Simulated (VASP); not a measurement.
# Zr3Si2F (P-4m2) in VASP: notebook, part 2 of 2

VASP 6.6.1. The steps go on from the part before.

## 3. Single point, PBE

This run uses another cell than the first one, of 18.34 Å³/atom.

Input file INCAR:

```
SYSTEM = Zr3Si2F
ALGO     = Normal         ! electronic algorithm
EDIFF    = 1E-7           ! SCF threshold, eV
ENCUT    = 520            ! plane-wave cutoff, eV
GGA      = PE             ! functional
ISIF     = 2              ! what is computed and relaxed
ISMEAR   = 0              ! smearing method
LASPH    = .TRUE.         ! aspherical terms in the spheres
LCHARG   = .TRUE.         ! write CHGCAR
LELF     = .TRUE.         ! ELF
LREAL    = .FALSE.        ! projectors in reciprocal space
LVHAR    = .TRUE.       
LWAVE    = .FALSE.        ! write WAVECAR
NBANDS   = 34             ! bands
NELM     = 60             ! most SCF steps
PREC     = Accurate       ! precision mode
SIGMA    = 0.1            ! smearing width, eV
```

Input file KPOINTS:

```
k-points
0
G
  6 6 2
  0 0 0
```

Input file POSCAR:

```
Zr3Si2F
1.0
    2.8659769343      0.0000000000      0.0000000000
    0.0000000000      2.8659769343      0.0000000000
    0.0000000000      0.0000000000     13.3961609728
Zr Si F
3 2 1
Direct
    0.0000000000      0.0000000000      0.3559468159
    0.0000000000      0.0000000000      0.6440531841
    0.5000000000      0.5000000000      0.0000000000
    0.5000000000      0.0000000000      0.1822651541
    0.0000000000      0.5000000000      0.8177348459
    0.5000000000      0.5000000000      0.5000000000
```

Potentials or basis: VASP PAW PBE potentials, release 64 (Zr_sv, Si, F).

Run with:

```bash
cat potpaw_PBE.64/Zr_sv/POTCAR potpaw_PBE.64/Si/POTCAR potpaw_PBE.64/F/POTCAR > POTCAR
mpirun -np 1 vasp_std > vasp.out
```

OUTCAR:

```text
SYSTEM = Zr3Si2F
   EDIFF = 1E-7
   ENCUT = 520
   GGA = PE
   ISIF = 2
   ISMEAR = 0
   LASPH = .TRUE.
   LREAL = .FALSE.
   NELM = 60
   PREC = Accurate

 ion  position               nearest neighbor table
   1  0.000  0.000  0.356-   4 2.73   4 2.73   6 2.80   6 2.80   6 2.80   6 2.80   2 3.86
   2  0.000  0.000  0.644-   5 2.73   5 2.73   6 2.80   6 2.80   6 2.80   6 2.80   1 3.86
   3  0.500  0.500  0.000-   4 2.83   5 2.83   4 2.83   5 2.83
   4  0.500  0.000  0.182-   1 2.73   1 2.73   3 2.83   3 2.83
   5  0.000  0.500  0.818-   2 2.73   2 2.73   3 2.83   3 2.83
   6  0.500  0.500  0.500-   1 2.80   2 2.80   1 2.80   2 2.80   1 2.80   2 2.80   1 2.80   2 2.80

  LATTYP: Found a simple tetragonal cell.
 ALAT       =     2.8659769343
 C/A-ratio  =     4.6742040428

  Lattice vectors:

 A1 = (   2.8659769343,   0.0000000000,   0.0000000000)
 A2 = (   0.0000000000,   2.8659769343,   0.0000000000)
 A3 = (   0.0000000000,   0.0000000000,  13.3961609728)

Analysis of symmetry for initial positions (statically):
=====================================================================
 Subroutine PRICEL returns:
 Original cell was already a primitive cell.

 Routine SETGRP: Setting up the symmetry group for a
 simple tetragonal supercell.

 Subroutine GETGRP returns: Found  8 space group operations
 (whereof  8 operations were pure point group operations)
 out of a pool of 16 trial point group operations.

The static configuration has the point symmetry D_2d.

Analysis of symmetry for dynamics (positions and initial velocities):
=====================================================================
 Subroutine PRICEL returns:
 Original cell was already a primitive cell.

 Routine SETGRP: Setting up the symmetry group for a
 simple tetragonal supercell.

 Subroutine GETGRP returns: Found  8 space group operations
 (whereof  8 operations were pure point group operations)
[... 125 lines left out ...]
     AMIX_MAG =   1.60;   BMIX_MAG =  1.00
  volume/ion in A,a.u.               =      18.34       123.76
  Fermi-wavevector in a.u.,A,eV,Ry     =   1.266941  2.394171 21.839241  1.605139
  Thomas-Fermi vector in A             =   2.400115
   LORBIT       =      0    0 simple, 1 ext, 2 COOP (PROOUT), +10 PAW based schemes
   GGA     = PE    functional components
   LHFCALC =     F    Hartree Fock is set to
   AEXX    =    0.0000 exact exchange contribution
   IVDW    =     0    specifies the selected vdW correction
   LEPSILON=     F    determine dielectric tensor
   LRPA    =     F    only Hartree local field effects (RPA)
 non-spin polarized calculation
 Gauss-broadening in eV      SIGMA  =   0.10
  energy-cutoff  :      520.00
  volume of cell :      110.03
 maximum number of plane-waves:      2995
 NGX is ok and might be reduce to    24

 number of electron      50.9999993 magnetization

 Free energy of the ion-electron system (eV)
  ---------------------------------------------------
  ext. energy  EPLUGINS =         0.00000000
  ---------------------------------------------------
  free energy    TOTEN  =       -40.26451340 eV

  energy without entropy =      -40.23886679  energy(sigma->0) =      -40.25169009

 E-fermi :   8.4220     XC(G=0): -10.8486

 val. band max:        8.4021275155   @ k =   0.1667   0.1667   0.5000
 cond. band min:       8.4560653111   @ k =   0.5000   0.1667   0.0000
 fundamental gap:      0.0539377957
 Fermi energy:         8.4220267105

 k-point     1 :       0.0000    0.0000    0.0000
  band No.  band energies     occupation
      1     -40.4336      2.00000
      2     -40.4307      2.00000
      3     -39.9249      2.00000
      4     -18.8361      2.00000
      5     -18.6232      2.00000
      6     -18.0471      2.00000
[... 729 lines left out ...]
     33      12.4541      0.00000
     34      12.4580      0.00000

------------------------ aborting loop because EDIFF is reached ----------------------------------------

  FORCE on cell =-STRESS in cart. coord.  units (eV):
  Direction    XX          YY          ZZ          XY          YZ          ZX
  --------------------------------------------------------------------------------------
  -------------------------------------------------------------------------------------
  Total        0.0935347      0.0935347      0.0398098      0.0000000     -0.0000000      0.0000000
  in kB        1.3619393      1.3619393      0.5796623      0.0000000     -0.0000000      0.0000000
  external PRESSURE =       1.1011803 kB  Pullay stress =       0.0000000 kB

 VOLUME and BASIS-vectors are now :
 -----------------------------------------------------------------------------
  energy-cutoff  :      520.00
  volume of cell :      110.03
      direct lattice vectors                 reciprocal lattice vectors
     2.865976934  0.000000000  0.000000000     0.348921161  0.000000000  0.000000000
     0.000000000  2.865976934  0.000000000     0.000000000  0.348921161  0.000000000
     0.000000000  0.000000000 13.396160973     0.000000000  0.000000000  0.074648252

 POSITION                                       TOTAL-FORCE (eV/Angst)
 -----------------------------------------------------------------------------------
      0.00000      0.00000      4.76832        -0.000000     -0.000000      0.003591
      0.00000      0.00000      8.62784        -0.000000     -0.000000     -0.003591
      1.43299      1.43299      0.00000        -0.000000      0.000000      0.000000
      1.43299      0.00000      2.44165         0.000000     -0.000000      0.004027
      0.00000      1.43299     10.95451        -0.000000     -0.000000     -0.004027
      1.43299      1.43299      6.69808        -0.000000     -0.000000      0.000000
 -----------------------------------------------------------------------------------
    total drift:                                0.000000     -0.000000     -0.000000

  FREE ENERGIE OF THE ION-ELECTRON SYSTEM (eV)
  ---------------------------------------------------
  free  energy   TOTEN  =       -40.2645134025 eV

  energy  without entropy=      -40.2388667858  energy(sigma->0) =      -40.25169009
```

OSZICAR:

```text
N       E                     dE             d eps       ncg     rms          rms(c)
DAV:   1     0.450082136659E+03    0.45008E+03   -0.26108E+04  1360   0.143E+03
DAV:   2    -0.355944968581E+01   -0.45364E+03   -0.44115E+03  1558   0.403E+02
DAV:   3    -0.401862048886E+02   -0.36627E+02   -0.35766E+02  2208   0.897E+01
DAV:   4    -0.425620732472E+02   -0.23759E+01   -0.23549E+01  1960   0.203E+01
DAV:   5    -0.426399503105E+02   -0.77877E-01   -0.77832E-01  1968   0.353E+00    0.207E+01
DAV:   6    -0.420333904315E+02    0.60656E+00   -0.16663E+01  1672   0.167E+01    0.101E+01
DAV:   7    -0.431244543073E+02   -0.10911E+01   -0.46682E+01  1842   0.134E+01    0.948E+00
DAV:   8    -0.403050075717E+02    0.28194E+01   -0.90949E+00  1754   0.840E+00    0.413E+00
DAV:   9    -0.402733615034E+02    0.31646E-01   -0.95913E-01  1854   0.363E+00    0.120E+00
DAV:  10    -0.402728601401E+02    0.50136E-03   -0.10924E-01  1802   0.141E+00    0.941E-01
DAV:  11    -0.402658438145E+02    0.70163E-02   -0.47418E-02  1796   0.107E+00    0.381E-01
DAV:  12    -0.402646043581E+02    0.12395E-02   -0.44131E-03  1820   0.297E-01    0.177E-01
DAV:  13    -0.402645249866E+02    0.79371E-04   -0.90509E-04  1820   0.141E-01    0.352E-02
DAV:  14    -0.402645148547E+02    0.10132E-04   -0.14409E-04  1884   0.520E-02    0.205E-02
DAV:  15    -0.402645136825E+02    0.11722E-05   -0.16911E-05  1860   0.185E-02    0.145E-02
DAV:  16    -0.402645135931E+02    0.89410E-07   -0.13904E-05  1718   0.182E-02    0.290E-03
DAV:  17    -0.402645134660E+02    0.12710E-06   -0.74980E-07  1758   0.410E-03    0.173E-03
DAV:  18    -0.402645134025E+02    0.63505E-07   -0.59000E-08  1014   0.122E-03
   1 F= -.40264513E+02 E0= -.40251690E+02  d E =-.256466E-01
```

Run time: 46 s. Hardware: 1 thread of Intel Xeon 6975P-C (Granite Rapids), shared host; peak memory 0.26 GiB.

Results:

```yaml
Free_energy: -40.2645 eV
Pressure: 0.1 GPa
Largest_force: 0.004 eV/Å
Band_gap_on_the_k_mesh: zero (an odd number of electrons rules out a gap without spin polarisation)
```

Forces in eV/Å, atoms in the order of the input:
```
Zr   0.000  0.000  0.004
Zr   0.000  0.000 -0.004
Zr   0.000  0.000  0.000
Si   0.000  0.000  0.004
Si   0.000  0.000 -0.004
F    0.000  0.000  0.000
```

Levels at points of the mesh, in eV from the Fermi level:
| k point | band 24 | band 25 | band 26 | band 27 | band 28 | band 29 |
| --- | --- | --- | --- | --- | --- | --- |
| (0.00, 0.00, 0.00) | -1.57 | -1.32 | -0.99 | 0.59 | 2.96 | 2.96 |
| (0.50, 0.00, 0.00) | -0.83 | -0.54 | -0.16 | 0.58 | 1.63 | 2.52 |
| (0.50, 0.50, 0.00) | -1.25 | -1.25 | -1.15 | -0.43 | -0.05 | -0.05 |
| (0.00, 0.00, 0.50) | -1.64 | -1.16 | -1.12 | 0.68 | 2.98 | 2.98 |
| (0.50, 0.00, 0.50) | -0.88 | -0.58 | -0.33 | 0.72 | 2.13 | 2.52 |
| (0.50, 0.50, 0.50) | -1.29 | -1.17 | -0.99 | -0.70 | 0.06 | 0.06 |

Caveat: the k points lie up to 0.37 Å⁻¹ apart, too coarse for converged energies and pressures of a metal; an odd number of electrons without spin polarisation forces a metal; a magnetic or distorted state may lie lower.

## 4. Relaxation of cell and atoms, PBE

Input file INCAR:

```
PREC     = Accurate       # precision mode
ENCUT    = 600            # plane-wave cutoff, eV
EDIFF    = 1E-6           # SCF threshold, eV
ISMEAR   = 0              # smearing method
SIGMA    = 0.1            # smearing width, eV
LREAL    = False          # projectors in reciprocal space
LASPH    = True           # aspherical terms in the spheres
NELM     = 100            # most SCF steps
ALGO     = Normal         # electronic algorithm
ISIF     = 3              # what is computed and relaxed
LWAVE    = False          # write WAVECAR
LCHARG   = False          # write CHGCAR
GGA      = PE             # functional
IBRION   = 2              # ionic algorithm
NSW      = 90             # ionic steps
EDIFFG   = -0.04          # ionic threshold
```

Input file KPOINTS:

```
regular mesh
0
Gamma
  6 6 2
```

Input file POSCAR:

```
Zr3Si2F
1.0
    3.4924723000      0.0000000000      0.0000000000
    0.0000000000      3.4924723000      0.0000000000
    0.0000000000      0.0000000000      8.2200350400
Zr Si F
3 2 1
Direct
    0.0000000000      0.0000000000      0.2933384500
    0.0000000000      0.0000000000      0.7066615500
    0.5000000000      0.5000000000      0.0000000000
    0.5000000000      0.0000000000      0.1433060500
    0.0000000000      0.5000000000      0.8566939500
    0.5000000000      0.5000000000      0.5000000000
```

Run with:

```bash
cat potpaw_PBE.64/Zr_sv/POTCAR potpaw_PBE.64/Si/POTCAR potpaw_PBE.64/F/POTCAR > POTCAR
mpirun -np 1 vasp_std > vasp.out
```

It took 17 min on 1 thread of Intel Xeon 6975P-C (Granite Rapids), shared host; peak memory 0.26 GiB.

The run converged. Its results:

- Free energy: -39.5558 eV
- Relaxed volume: 17.93 Å³/atom
- Relaxed cell: a = 2.926 Å, b = 2.926 Å, c = 12.571 Å, α = 90.00°, β = 90.00°, γ = 90.00°
- Space group after relaxing (to 0.1 Å): P-4m2 (No. 115)
- Energy gained by relaxing: 2021.3 meV/atom
- Ionic steps: 35
- Pressure after relaxing: 0.0 GPa
- Largest force after relaxing: 0.032 eV/Å
- Band gap on the k mesh: zero (an odd number of electrons rules out a gap without spin polarisation)

Forces in eV/Å, atoms in the order of the input:
```
Zr   0.000  0.000 -0.032
Zr   0.000  0.000  0.032
Zr   0.000  0.000  0.000
Si   0.000  0.000  0.007
Si   0.000  0.000 -0.007
F    0.000  0.000  0.000
```

Stress tensor (GPa, compression positive):
```
-0.08  0.00  0.00
 0.00 -0.08  0.00
 0.00  0.00  0.16
```

Step by step:
| step | energy change (eV) | largest force (eV/Å) | pressure (GPa) | volume (Å³) |
| --- | --- | --- | --- | --- |
| 1 | 0.0000 | 7.2363 | 61.96 | 100.26 |
| 2 | -4.8775 | 1.0334 | -13.26 | 226.31 |
| 3 | -8.8713 | 2.1034 | -1.54 | 158.03 |
| 4 | -8.8807 | 2.1263 | -0.84 | 156.21 |
| 5 | -8.8820 | 2.1423 | -0.32 | 154.93 |
| 6 | -9.2210 | 0.9838 | -1.05 | 155.17 |
| 7 | -9.3429 | 1.0638 | -1.45 | 155.37 |
| 8 | -9.5660 | 1.1819 | -0.58 | 149.85 |
| 9 | -10.0223 | 1.3346 | 2.69 | 133.44 |
| 10 | -10.3109 | 1.1081 | 17.87 | 101.65 |
| 11 | -10.2451 | 1.2408 | 5.12 | 123.13 |
| 12 | -10.4592 | 1.1441 | 9.70 | 112.28 |
| 13 | -10.4814 | 1.1506 | 13.20 | 106.94 |
| 14 | -10.5104 | 1.1196 | 13.23 | 106.59 |
| 15 | -10.5752 | 1.0265 | 13.38 | 105.53 |
| 16 | -10.5918 | 1.7997 | 14.10 | 103.37 |
| 17 | -10.6036 | 1.4505 | 13.80 | 104.10 |
| 18 | -10.6757 | 1.4442 | 13.00 | 104.58 |
| 19 | -10.8727 | 1.4360 | 10.67 | 106.02 |
| 20 | -11.1849 | 1.4364 | 6.42 | 108.92 |
| 21 | -11.5142 | 1.3837 | -0.72 | 114.84 |
| 22 | -11.5480 | 1.3439 | -3.25 | 117.36 |
| 23 | -11.6036 | 1.2353 | -3.15 | 116.82 |
| 24 | -11.7543 | 0.9232 | -2.80 | 115.19 |
| 25 | -11.9684 | 0.5902 | -1.62 | 111.90 |
| 26 | -12.0172 | 1.1424 | 2.67 | 105.19 |
| 27 | -12.0582 | 0.8895 | 0.70 | 107.86 |
| 28 | -12.1005 | 0.5065 | -0.27 | 107.88 |
| 29 | -12.1095 | 0.2664 | -0.86 | 107.89 |
| 30 | -12.1210 | 0.1318 | 0.21 | 106.94 |
| 31 | -12.1220 | 0.1269 | 0.69 | 106.53 |
| 32 | -12.1259 | 0.1119 | 0.37 | 107.02 |
| 33 | -12.1273 | 0.0935 | -0.11 | 107.71 |
| 34 | -12.1274 | 0.0971 | -0.03 | 107.58 |
| 35 | -12.1281 | 0.0315 | 0.00 | 107.60 |

Final structure:
```
Zr Si F
1.0
     2.92574    0.00000    0.00000
     0.00000    2.92574    0.00000
     0.00000    0.00000   12.57069
Zr Si F
3 2 1
Direct
  0.00000 0.00000 0.36327
  0.00000 0.00000 0.63673
  0.50000 0.50000 0.00000
  0.50000 0.00000 0.18583
  0.00000 0.50000 0.81417
  0.50000 0.50000 0.50000
```

Levels at points of the mesh, in eV from the Fermi level:
```tsv
k point	band 22	band 23	band 24	band 25	band 26	band 27	band 28	band 29	band 30
(0.00, 0.00, 0.00)	-1.86	-1.78	-1.40	-1.25	-0.51	0.49	2.44	2.44	2.81
(0.50, 0.00, 0.00)	-2.32	-1.09	-0.76	-0.51	0.09	0.51	1.76	2.27	2.58
(0.50, 0.50, 0.00)	-1.90	-1.46	-1.44	-1.44	-1.22	0.00	0.00	0.02	2.03
(0.00, 0.00, 0.50)	-1.96	-1.79	-1.60	-1.02	-0.75	0.65	2.42	2.42	2.85
(0.50, 0.00, 0.50)	-2.29	-1.12	-0.91	-0.49	-0.20	0.88	2.24	2.28	2.58
(0.50, 0.50, 0.50)	-2.15	-1.47	-1.47	-0.83	-0.80	-0.47	0.09	0.09	1.48
```

Caveat: the k points lie up to 0.36 Å⁻¹ apart in the final cell, too coarse for converged energies and pressures of a metal; a cell axis changed by over 15 % at a fixed basis, so the end point is rough; an odd number of electrons without spin polarisation forces a metal; a magnetic or distorted state may lie lower.

## 5. Single point, PBE

This run uses another cell than the first one, of 18.24 Å³/atom.

Input file INCAR:

```
ALGO = Normal ; EDIFF = 1E-7
ENCUT = 520 ; GGA = PE
ISIF = 2 ; ISMEAR = 0
LASPH = T ; LCHARG = T
LELF = T ; LREAL = F
LVHAR = T ; LWAVE = F
NBANDS = 34 ; NELM = 60
PREC = Accurate ; SIGMA = 0.1
```

Input file KPOINTS:

```
k-points
0
Gamma
  14 14 4
```

Input file POSCAR:

```
Zr3Si2F
1.0
    2.8585956321      0.0000000000      0.0000000000
    0.0000000000      2.8585956321      0.0000000000
    0.0000000000      0.0000000000     13.3953151292
Zr Si F
3 2 1
Direct
    0.0000000000      0.0000000000      0.3558192686
    0.0000000000      0.0000000000      0.6441807314
    0.5000000000      0.5000000000      0.0000000000
    0.5000000000      0.0000000000      0.1813309068
    0.0000000000      0.5000000000      0.8186690932
    0.5000000000      0.5000000000      0.5000000000
```

Run with:

```bash
cat potpaw_PBE.64/Zr_sv/POTCAR potpaw_PBE.64/Si/POTCAR potpaw_PBE.64/F/POTCAR > POTCAR
mpirun -np 1 vasp_std > vasp.out
```

Run time: 3 min. Hardware: 1 thread of Intel Xeon 6975P-C (Granite Rapids), shared host; peak memory 0.47 GiB.

Results (log left out):

```
Free energy            : -40.4102 eV
Pressure               : 0.0 GPa
Largest force          : 0.006 eV/Å
Band gap on the k mesh : zero (an odd number of electrons rules out a gap without spin polarisation)
```

Forces on the atoms (eV/Å):
```
Zr   0.000  0.000 -0.006
Zr   0.000  0.000  0.006
Zr   0.000  0.000  0.000
Si   0.000  0.000  0.002
Si   0.000  0.000 -0.002
F    0.000  0.000  0.000
```

Levels at points of the mesh, in eV from the Fermi level:
```csv
k point,band 24,band 25,band 26,band 27,band 28,band 29
"(0.00, 0.00, 0.00)",-1.62,-1.36,-1.03,0.60,2.97,2.97
"(0.50, 0.00, 0.00)",-0.87,-0.58,-0.17,0.55,1.64,2.53
"(0.50, 0.50, 0.00)",-1.27,-1.27,-1.17,-0.44,-0.06,-0.06
"(0.00, 0.00, 0.50)",-1.68,-1.20,-1.17,0.69,3.00,3.00
"(0.50, 0.00, 0.50)",-0.91,-0.61,-0.36,0.69,2.14,2.53
"(0.50, 0.50, 0.50)",-1.31,-1.19,-1.02,-0.70,0.06,0.06
```

Caveat: an odd number of electrons without spin polarisation forces a metal; a magnetic or distorted state may lie lower.

## 6. Overview

```tsv
task	cell	k mesh	cutoff (eV)	gap on the mesh (eV)	pressure (GPa)	largest force (eV/Å)
single point	a = 3.492, b = 3.492, c = 8.220 Å, 6 atoms, atomic positions A	6 × 6 × 2	520	none	62.0	7.24
single point	a = 2.866, b = 2.866, c = 13.396 Å, 6 atoms, atomic positions B	6 × 6 × 2	520	none	0.1	-
relaxation of cell and atoms	relaxed from a = 3.492, b = 3.492, c = 8.220 Å, 6 atoms, atomic positions A	6 × 6 × 2	600	none	0.0	0.03
single point	a = 2.859, b = 2.859, c = 13.395 Å, 6 atoms, atomic positions C	14 × 14 × 4	520	none	0.0	0.01
```

Alike in all rows: level PBE; potentials or basis VASP PAW PBE potentials, release 64 (Zr_sv, Si, F); no spin polarisation; smearing gaussian 0.1 eV.

Caveats: some runs use coarse meshes; an odd number of electrons without spin polarisation forces a metal; a magnetic or distorted state may lie lower; a cell axis changed by over 15 % at a fixed basis, so the end point is rough (at least some runs).

Absolute energies hang on the potentials; compare differences alone.

The gap in the log of VASP goes by the Fermi energy; the results here count the filled bands.